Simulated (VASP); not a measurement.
# InBiO2 (P3m1) in VASP: further runs

InBiO2 is run at these levels: PBE; tasks: single point, relaxation of cell and atoms.

Everything below comes from runs of VASP 6.6.1. Logs are shortened: lines on timing, memory, paths and dates and some standing lists are left out, and cuts for length are marked.

## (1) The cell of the first run

The structure is trigonal, space group P3m1 (No. 156). Conventional cell: a = 3.369 Å, b = 3.369 Å, c = 6.981 Å, α = 90.00°, β = 90.00°, γ = 120.00°. Within 2.9 Å of In (site symmetry 3m) lie 6 O at 2.19 to 2.28 Å. Within 2.9 Å of Bi (site symmetry 3m) lie 1 O at 2.23 Å. Within 3.0 Å of O (site symmetry 3m) lie 1 Bi at 2.23 Å and 3 In at 2.28 Å and 3 O at 2.93 Å. Within 3.0 Å of O (site symmetry 3m) lie 3 In at 2.19 Å and 3 O at 2.93 Å.

The cell was generated, and may not be a known phase.

## (2) Single point, PBE

INCAR

```
  PREC = Accurate
  ENCUT = 600
  EDIFF = 1E-6
  ISMEAR = 0
  SIGMA = 0.1
  LREAL = F
  LASPH = T
  NELM = 120
  ALGO = Normal
  ISIF = 2
  LWAVE = F
  LCHARG = F
  GGA = PE
  NBANDS = 28
  GGA_COMPAT = F
```

KPOINTS

```
regular mesh
0
Gamma
  6 6 4
```

POSCAR

```
InBiO2
1.0
    3.3685364473      0.0000000000      0.0000000000
   -1.6842682236      2.9172381369      0.0000000000
    0.0000000000      0.0000000000      6.9811713011
In Bi O
1 1 2
Direct
    0.0000000000      0.0000000000      0.0068089749
    0.3333333333      0.6666666667      0.4971789673
    0.3333333333      0.6666666667      0.1778989027
    0.6666666667      0.3333333333      0.8631141752
```

Potentials or basis: VASP PAW PBE potentials, release 64 (In_d, Bi_d, O).

Run with:

```
> cat potpaw_PBE.64/In_d/POTCAR potpaw_PBE.64/Bi_d/POTCAR potpaw_PBE.64/O/POTCAR > POTCAR
> mpirun -np 1 vasp_std > vasp.out
```

OUTCAR:

```text
PREC = Accurate
   ENCUT = 600
   EDIFF = 1E-6
   ISMEAR = 0
   LREAL = F
   LASPH = T
   NELM = 120
   ISIF = 2
   GGA = PE

 ion  position               nearest neighbor table
   1  0.000  0.000  0.007-   4 2.19   4 2.19   4 2.19   3 2.28   3 2.28   3 2.28   2 3.94   2 3.94
                             2 3.94
   2  0.333  0.667  0.497-   3 2.23   1 3.94   1 3.94   1 3.94
   3  0.333  0.667  0.178-   2 2.23   1 2.28   1 2.28   1 2.28
   4  0.667  0.333  0.863-   1 2.19   1 2.19   1 2.19

  LATTYP: Found a hexagonal cell.
 ALAT       =     3.3685364473
 C/A-ratio  =     2.0724642320

  Lattice vectors:

 A1 = (   3.3685364473,   0.0000000000,   0.0000000000)
 A2 = (  -1.6842682236,   2.9172381369,   0.0000000000)
 A3 = (   0.0000000000,   0.0000000000,   6.9811713011)

Analysis of symmetry for initial positions (statically):
=====================================================================
 Subroutine PRICEL returns:
 Original cell was already a primitive cell.

 Routine SETGRP: Setting up the symmetry group for a
 hexagonal supercell.

 Subroutine GETGRP returns: Found  6 space group operations
 (whereof  6 operations were pure point group operations)
 out of a pool of 24 trial point group operations.

The static configuration has the point symmetry C_3v.

Analysis of symmetry for dynamics (positions and initial velocities):
=====================================================================
 Subroutine PRICEL returns:
 Original cell was already a primitive cell.

 Routine SETGRP: Setting up the symmetry group for a
 hexagonal supercell.

 Subroutine GETGRP returns: Found  6 space group operations
 (whereof  6 operations were pure point group operations)
 out of a pool of 24 trial point group operations.

The dynamic configuration has the point symmetry C_3v.

 Subroutine INISYM returns: Found  6 space group operations
 (whereof  6 operations are pure point group operations),
 and found     1 'primitive' translations

----------------------------------------------------------------------------------------

                                     Primitive cell

  volume of cell :      68.6027

  direct lattice vectors                    reciprocal lattice vectors
     3.368536447  0.000000000  0.000000000     0.296864830  0.171394990  0.000000000
    -1.684268224  2.917238137  0.000000000     0.000000000  0.342789979  0.000000000
     0.000000000  0.000000000  6.981171301     0.000000000  0.000000000  0.143242438

  length of vectors
     3.368536447  3.368536447  6.981171301     0.342789979  0.342789979  0.143242438

  position of ions in fractional coordinates (direct lattice)
     0.000000000  0.000000000  0.006808975
     0.333333333  0.666666667  0.497178967
     0.333333333  0.666666667  0.177898903
     0.666666667  0.333333333  0.863114175

  ion indices of the primitive-cell ions
   primitive index   ion index
                 1           1
                 2           2
                 3           3
                 4           4

----------------------------------------------------------------------------------------

 KPOINTS: regular mesh

Automatic generation of k-mesh.
 Grid dimensions read from file:
 generate k-points for:    6    6    4

 Generating k-lattice:

  Cartesian coordinates                     Fractional coordinates (reciprocal lattice)
     0.049477472  0.028565832  0.000000000     0.166666667  0.000000000  0.000000000
     0.000000000  0.057131663  0.000000000     0.000000000  0.166666667  0.000000000
     0.000000000  0.000000000  0.035810610     0.000000000  0.000000000  0.250000000

  Length of vectors
     0.057131663  0.057131663  0.035810610

  Shift w.r.t. Gamma in fractional coordinates (k-lattice)
     0.000000000  0.000000000  0.000000000

 Subroutine IBZKPT returns following result:
 ===========================================

 Found     24 irreducible k-points:

 Following reciprocal coordinates:
            Coordinates               Weight
  0.000000  0.000000  0.000000      1.000000
  0.166667  0.000000  0.000000      6.000000
  0.333333  0.000000  0.000000      6.000000
  0.500000  0.000000  0.000000      3.000000
  0.166667  0.166667  0.000000      6.000000
  0.333333  0.166667  0.000000     12.000000
[... 16 lines left out ...]
  0.333333  0.166667  0.500000     12.000000
  0.333333  0.333333  0.500000      2.000000
   k-points           NKPTS =     24   k-points in BZ     NKDIM =     24   number of bands    NBANDS=     28
   number of dos      NEDOS =    301   number of ions     NIONS =      4
   total plane-waves  NPLWV =  43904
   dimension x,y,z NGX =    28 NGY =   28 NGZ =   56
   dimension x,y,z NGXF=    56 NGYF=   56 NGZF=  112
   ions per type =               1   1   2
   NGX,Y,Z   is equivalent  to a cutoff of  13.82, 13.82, 13.34 a.u.
   NGXF,Y,Z  is equivalent  to a cutoff of  27.64, 27.64, 26.67 a.u.
 SYSTEM =  unknown system
   PREC   = accura    normal or accurate (medium, high low for compatibility)
   ISTART =      0    job   : 0-new  1-cont  2-samecut
   ICHARG =      2    charge: 1-file 2-atom 10-const
   ISPIN  =      1    spin polarized calculation?
   LNONCOLLINEAR =      F non collinear calculations
   LSORBIT =      F    spin-orbit coupling
   LASPH  =      T    aspherical Exc in radial PAW
   ENCUT  =  600.0 eV  44.10 Ry    6.64 a.u.   6.73  6.73 13.94*2*pi/ulx,y,z
   NELM   =    120;   NELMIN=  2; NELMDL= -5     # of ELM steps
   EDIFF  = 0.1E-05   stopping-criterion for ELM
   LREAL  =      F    real-space projection
   EDIFFG = 0.1E-04   stopping-criterion for IOM
   NSW    =      0    number of steps for IOM
   IBRION =     -1    ionic relax: 0-MD 1-quasi-New 2-CG
   NFREE  =      0    steps in history (QN), initial steepest desc. (CG)
   ISIF   =      2    stress and relaxation
   ISYM   =      2    0-nonsym 1-usesym 2-fastsym
   POTIM  = 0.5000    time-step for ionic-motion
   TEBEG  =    0.0;   TEEND  =   0.0 temperature during run
   PSTRESS=    0.0 pullay stress
   NELECT =      40.0000    total number of electrons
   NUPDOWN=      -1.0000    fix difference up-down
   EMIN   =  10.00;   EMAX   =-10.00  energy-range for DOS
   EFERMI =   0.00;   METHOD = LEGACY
   ISMEAR =     0;   SIGMA  =   0.10  broadening in eV -4-tet -1-fermi 0-gaus
   EFERMI_NEDOS =   21; number of points for ismear=-14 and -15
   IALGO  =     38    algorithm
   IMIX   =      4    mixing-type and parameters
     AMIX     =   0.40;   BMIX     =  1.00
     AMIX_MAG =   1.60;   BMIX_MAG =  1.00
  volume/ion in A,a.u.               =      17.15       115.74
  Fermi-wavevector in a.u.,A,eV,Ry     =   1.367669  2.584520 25.449951  1.870519
  Thomas-Fermi vector in A             =   2.493701
   LORBIT       =      0    0 simple, 1 ext, 2 COOP (PROOUT), +10 PAW based schemes
   GGA     = PE    functional components
   LHFCALC =     F    Hartree Fock is set to
   AEXX    =    0.0000 exact exchange contribution
   IVDW    =     0    specifies the selected vdW correction
   LEPSILON=     F    determine dielectric tensor
   LRPA    =     F    only Hartree local field effects (RPA)
 non-spin polarized calculation
 Gauss-broadening in eV      SIGMA  =   0.10
  energy-cutoff  :      600.00
  volume of cell :       68.60
 maximum number of plane-waves:      2310
 NGX is ok and might be reduce to    28
   NGX = 13   NGY = 13   NGZ = 27

 number of electron      40.0000000 magnetization

 Free energy of the ion-electron system (eV)
  ---------------------------------------------------
  ext. energy  EPLUGINS =         0.00000000
  ---------------------------------------------------
  free energy    TOTEN  =       -20.85318079 eV

  energy without entropy =      -20.83856054  energy(sigma->0) =      -20.84587067

 E-fermi :   7.6108     XC(G=0): -10.5941

 val. band max:        7.0841001425   @ k =   0.1667   0.0000   0.5000
 cond. band min:       7.6231784340   @ k =   0.0000   0.1667   0.2500
 fundamental gap:      0.5390782915
 Fermi energy:         7.6107754744

 k-point     1 :       0.0000    0.0000    0.0000
  band No.  band energies     occupation
      1     -16.1336      2.00000
      2     -15.9939      2.00000
      3     -15.9939      2.00000
      4     -15.8999      2.00000
      5     -15.8999      2.00000
      6     -11.9312      2.00000
[... 20 lines left out ...]
     27      17.2883      0.00000
     28      17.5857      0.00000

 k-point     2 :       0.1667    0.0000    0.0000
  band No.  band energies     occupation
      1     -16.1086      2.00000
      2     -15.9966      2.00000
      3     -15.9442      2.00000
      4     -15.9238      2.00000
      5     -15.9055      2.00000
      6     -11.7755      2.00000
[... 20 lines left out ...]
     27      17.5268      0.00000
     28      17.7185      0.00000

 k-point     3 :       0.3333    0.0000    0.0000
  band No.  band energies     occupation
      1     -16.0949      2.00000
      2     -15.9714      2.00000
      3     -15.9672      2.00000
      4     -15.9169      2.00000
      5     -15.8430      2.00000
      6     -11.5094      2.00000
[... 20 lines left out ...]
     27      16.1856      0.00000
     28      18.0086      0.00000

 k-point     4 :       0.5000    0.0000    0.0000
  band No.  band energies     occupation
      1     -16.1025      2.00000
      2     -15.9942      2.00000
      3     -15.9396      2.00000
      4     -15.9225      2.00000
      5     -15.7916      2.00000
      6     -11.4550      2.00000
[... 20 lines left out ...]
     27      16.3686      0.00000
     28      17.8523      0.00000

 k-point     5 :       0.1667    0.1667    0.0000
  band No.  band energies     occupation
      1     -16.0709      2.00000
      2     -15.9966      2.00000
      3     -15.9547      2.00000
      4     -15.9186      2.00000
      5     -15.8743      2.00000
      6     -11.5566      2.00000
[... 20 lines left out ...]
     27      16.9320      0.00000
     28      17.7210      0.00000

 k-point     6 :       0.3333    0.1667    0.0000
  band No.  band energies     occupation
      1     -16.0545      2.00000
      2     -15.9822      2.00000
      3     -15.9527      2.00000
      4     -15.9346      2.00000
      5     -15.8280      2.00000
      6     -11.4212      2.00000
[... 463 lines left out ...]
      5     -15.7916      2.00000
      6     -11.4556      2.00000
[... 20 lines left out ...]
     27      15.9616      0.00000
     28      16.3620      0.00000

 k-point    22 :       0.1667    0.1667    0.5000
  band No.  band energies     occupation
      1     -16.0703      2.00000
      2     -15.9966      2.00000
      3     -15.9548      2.00000
      4     -15.9186      2.00000
      5     -15.8742      2.00000
      6     -11.5495      2.00000
[... 20 lines left out ...]
     27      17.2483      0.00000
     28      17.9120      0.00000

 k-point    23 :       0.3333    0.1667    0.5000
  band No.  band energies     occupation
      1     -16.0543      2.00000
      2     -15.9823      2.00000
      3     -15.9526      2.00000
      4     -15.9346      2.00000
      5     -15.8280      2.00000
      6     -11.4217      2.00000
[... 20 lines left out ...]
     27      15.9161      0.00000
     28      17.3194      0.00000

 k-point    24 :       0.3333    0.3333    0.5000
  band No.  band energies     occupation
      1     -16.0054      2.00000
      2     -15.9660      2.00000
      3     -15.9655      2.00000
      4     -15.8981      2.00000
      5     -15.8972      2.00000
      6     -11.3782      2.00000
[... 20 lines left out ...]
     27      15.5956      0.00000
     28      16.4106      0.00000

------------------------ aborting loop because EDIFF is reached ----------------------------------------

  FORCE on cell =-STRESS in cart. coord.  units (eV):
  Direction    XX          YY          ZZ          XY          YZ          ZX
  --------------------------------------------------------------------------------------
  -------------------------------------------------------------------------------------
  Total        0.5899684      0.5899684      0.0282319      0.0000000      0.0000000      0.0000000
  in kB       13.7783720     13.7783719      0.6593396      0.0000000      0.0000000      0.0000000
  external PRESSURE =       9.4053612 kB  Pullay stress =       0.0000000 kB

 VOLUME and BASIS-vectors are now :
 -----------------------------------------------------------------------------
  energy-cutoff  :      600.00
  volume of cell :       68.60
      direct lattice vectors                 reciprocal lattice vectors
     3.368536447  0.000000000  0.000000000     0.296864830  0.171394990  0.000000000
    -1.684268224  2.917238137  0.000000000     0.000000000  0.342789979  0.000000000
     0.000000000  0.000000000  6.981171301     0.000000000  0.000000000  0.143242438

 POSITION                                       TOTAL-FORCE (eV/Angst)
 -----------------------------------------------------------------------------------
      0.00000      0.00000      0.04753        -0.000000      0.000000     -0.052468
     -0.00000      1.94483      3.47089        -0.000000     -0.000000      0.105865
     -0.00000      1.94483      1.24194         0.000000      0.000000      0.125143
      1.68427      0.97241      6.02555        -0.000000     -0.000000     -0.178539
 -----------------------------------------------------------------------------------
    total drift:                                0.000000     -0.000000      0.000997

  FREE ENERGIE OF THE ION-ELECTRON SYSTEM (eV)
  ---------------------------------------------------
  free  energy   TOTEN  =       -20.8531807938 eV

  energy  without entropy=      -20.8385605417  energy(sigma->0) =      -20.84587067
```

It took 42 s on 1 thread of Intel Xeon (Emerald Rapids), shared host; peak memory 0.23 GiB.

What came out:

| Quantity | Value |
| --- | --- |
| Free energy | -20.8532 eV |
| Pressure | 0.9 GPa |
| Largest force | 0.179 eV/Å |
| Band gap on the k mesh | zero (bands 20 and 21 overlap by 3.07 eV) |

Forces in eV/Å, atoms in the order of the input:
```
In   0.000  0.000 -0.052
Bi   0.000  0.000  0.106
O    0.000  0.000  0.125
O    0.000  0.000 -0.179
```

Levels at points of the mesh, in eV from the Fermi level:
```tsv
k point	band 16	band 17	band 18	band 19	band 20	band 21	band 22	band 23	band 24	band 25
(0.00, 0.00, 0.00)	-3.40	-3.40	-2.66	-2.66	0.55	0.84	4.61	5.28	5.28	9.20
(0.50, 0.00, 0.00)	-4.89	-4.48	-3.75	-2.68	-2.57	1.99	2.17	3.67	4.99	6.33
(0.00, 0.00, 0.50)	-3.42	-2.88	-2.65	-2.65	-1.89	3.08	3.40	5.23	5.23	9.69
(0.50, 0.00, 0.50)	-4.72	-4.43	-3.99	-2.78	-2.76	2.26	2.31	3.41	5.13	6.61
```

Caveat: spin-orbit coupling is left out, which moves the levels of the heavy elements.

## (3) Relaxation of cell and atoms, PBE

This run uses another cell than the first one, of 16.80 Å³/atom.

INCAR

```
SYSTEM = InBiO2
PREC     = Accurate       ! precision mode
ENCUT    = 600            ! plane-wave cutoff, eV
EDIFF    = 1E-7           ! SCF threshold, eV
ISMEAR   = 0              ! smearing method
SIGMA    = 0.15           ! smearing width, eV
LREAL    = .False.        ! projectors in reciprocal space
LASPH    = .True.         ! aspherical terms in the spheres
NELM     = 120            ! most SCF steps
ALGO     = Normal         ! electronic algorithm
ISIF     = 3              ! what is computed and relaxed
LWAVE    = .False.        ! write WAVECAR
LCHARG   = .False.        ! write CHGCAR
GGA      = PE             ! functional
IBRION   = 2              ! ionic algorithm
NSW      = 36             ! ionic steps
EDIFFG   = -0.08          ! ionic threshold
GGA_COMPAT= .False.      
NELMIN   = 4
```

KPOINTS

```
regular mesh
0
Gamma
  5 5 2
  0 0 0
```

POSCAR

```
InBiO2
1.0
    3.4145993200      0.0000000000      0.0000000000
   -1.7072996600      2.9571297600      0.0000000000
    0.0000000000      0.0000000000      6.6533271300
In Bi O
1 1 2
Direct
    0.0000000000      0.0000000000      0.0082870000
    0.3333333300      0.6666666700      0.5432159900
    0.3333333300      0.6666666700      0.1886990100
    0.6666666700      0.3333333300      0.8047990200
```

Potentials or basis: VASP PAW PBE potentials, release 64 (In_d, Bi_d, O).

Run with:

```
> cat potpaw_PBE.64/In_d/POTCAR potpaw_PBE.64/Bi_d/POTCAR potpaw_PBE.64/O/POTCAR > POTCAR
> mpirun -np 1 vasp_std > vasp.out
```

Wall time 2.7 min (1 thread of Intel Xeon 8481C, shared host); peak memory 0.22 GiB.

It converged, with:

* Free energy: -20.8836 eV
* Relaxed volume: 17.17 Å³/atom
* Relaxed cell: a = 3.367 Å, b = 3.367 Å, c = 6.994 Å, α = 90.00°, β = 90.00°, γ = 120.00°
* Space group after relaxing (to 0.1 Å): P3m1 (No. 156)
* Energy gained by relaxing: 157.6 meV/atom
* Ionic steps: 12
* Pressure after relaxing: -0.3 GPa
* Largest force after relaxing: 0.053 eV/Å
* Band gap on the k mesh: zero (bands 20 and 21 overlap by 1.14 eV)

Forces in eV/Å, atoms in the order of the input:
```
In   0.000  0.000 -0.003
Bi   0.000  0.000 -0.053
O    0.000  0.000  0.014
O    0.000  0.000  0.042
```

Stress tensor (GPa, compression positive):
```
-0.19  0.00  0.00
 0.00 -0.19  0.00
 0.00  0.00 -0.52
```

The path:
```csv
step,energy change (eV),largest force (eV/Å),pressure (GPa),volume (Å³)
1,0.0000,2.0538,-1.79,67.18
2,-0.3290,1.3862,0.70,65.36
3,-0.4217,1.0065,3.20,64.21
4,-0.2947,1.7408,11.61,61.92
5,-0.4359,0.8208,4.52,63.73
6,-0.5662,0.5826,-1.73,67.84
7,-0.5688,0.6186,-2.50,68.52
8,-0.6206,0.2416,0.60,67.68
9,-0.6206,0.2456,0.57,67.69
10,-0.6278,0.0798,0.15,68.26
11,-0.6277,0.0988,0.13,68.29
12,-0.6302,0.0531,-0.30,68.66
```

Final structure:
```xyz
4
Lattice="3.3668 0.0000 0.0000 -1.6834 2.9158 0.0000 0.0000 0.0000 6.9941" Properties=species:S:1:pos:R:3 pbc="T T T"
In    0.0000    0.0000    0.0489
Bi    0.0000    1.9438    3.4871
O     0.0000    1.9438    1.2468
O     1.6834    0.9719    6.0231
```

Levels at points of the mesh, in eV from the Fermi level:
```tsv
k point	band 18	band 19	band 20	band 21	band 22	band 23
(0.00, 0.00, 0.00)	-2.46	-2.46	0.82	1.05	4.84	5.70
(0.00, 0.00, 0.50)	-2.44	-2.44	-1.63	3.34	3.61	5.65
```

Caveat: the k points lie up to 0.45 Å⁻¹ apart in the final cell, too coarse for converged energies and pressures of a metal; spin-orbit coupling is left out, which moves the levels of the heavy elements; the relaxation stopped at a loose force limit of 0.08 eV/Å, so its end isn't a converged minimum.

The gap in the log of VASP goes by the Fermi energy; the results here count the filled bands.